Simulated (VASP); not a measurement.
Here is a VASP 6.6.1 calculation.

File POSCAR:

```
NaScTe2
1.0
    4.1136601400      0.0093384600     -0.0011975400
   -2.0487429100      3.5498754800      0.0088526700
   -2.0562656400      1.1971354300      7.4020846700
Na Sc Te
1 1 2
Direct
    0.0492740000      0.8858680000      0.9737310000
    0.5405010000      0.5516370000      0.4765860000
    0.2601410000      0.6851300000      0.7283620000
    0.6993350000      0.2751280000      0.2849740000
```

File INCAR.step1:

```
SYSTEM = NaScTe2
PREC = Accurate ; ENCUT = 520
ISMEAR = -5 ; SIGMA = 0.0941
LREAL = .FALSE. ; LASPH = .TRUE.
NELM = 100 ; LMAXMIX = 4
GGA = PE ; ALGO = Normal
EDIFF = 1E-4 ; LWAVE = .TRUE.
LCHARG = .FALSE.
```

Contents of INCAR.step2:

```
SYSTEM = NaScTe2
PREC = Accurate ; ENCUT = 520
EDIFF = 1E-6 ; ISMEAR = 0
SIGMA = 0.0941 ; LREAL = .FALSE.
LASPH = .TRUE. ; NELM = 100
ALGO = Normal ; ISIF = 2
LWAVE = .FALSE. ; LCHARG = .FALSE.
LMAXMIX = 4 ; METAGGA = R2SCAN
LMIXTAU = .TRUE. ; LORBIT = 10
ISTART = 1
```

The input KPOINTS:

```
Automatic mesh
0
Gamma
  5 5 3
  0 0.5 0.5
```

Potentials or basis: VASP PAW PBE potentials, release 64 (Na_pv, Sc_sv, Te).

Run with:

```console
$ cat potpaw_PBE.64/Na_pv/POTCAR potpaw_PBE.64/Sc_sv/POTCAR potpaw_PBE.64/Te/POTCAR > POTCAR
$ cp INCAR.step1 INCAR
$ mpirun -np 1 vasp_std > vasp.out
$ cp INCAR.step2 INCAR
$ mpirun -np 1 vasp_std > vasp.out
```

Predict the pressure.

8.3 GPa.

Predict the largest force.

4.016 eV/Å.

Forces on the atoms (eV/Å):
```
Na  -0.546  0.417  0.384
Sc  -1.987  0.784  2.845
Te  -0.157  0.217 -0.606
Te   2.690 -1.418 -2.623
```

Caveat: the cell stands under pressure; the PAW data sets were made with another functional, which shifts forces and pressure a little.

Run time: the r2SCAN single point behind this (4 atoms in its input) took 5.7 min on one MPI rank of Intel Xeon Platinum 8375C (Ice Lake). The host was shared, so the time is rough.
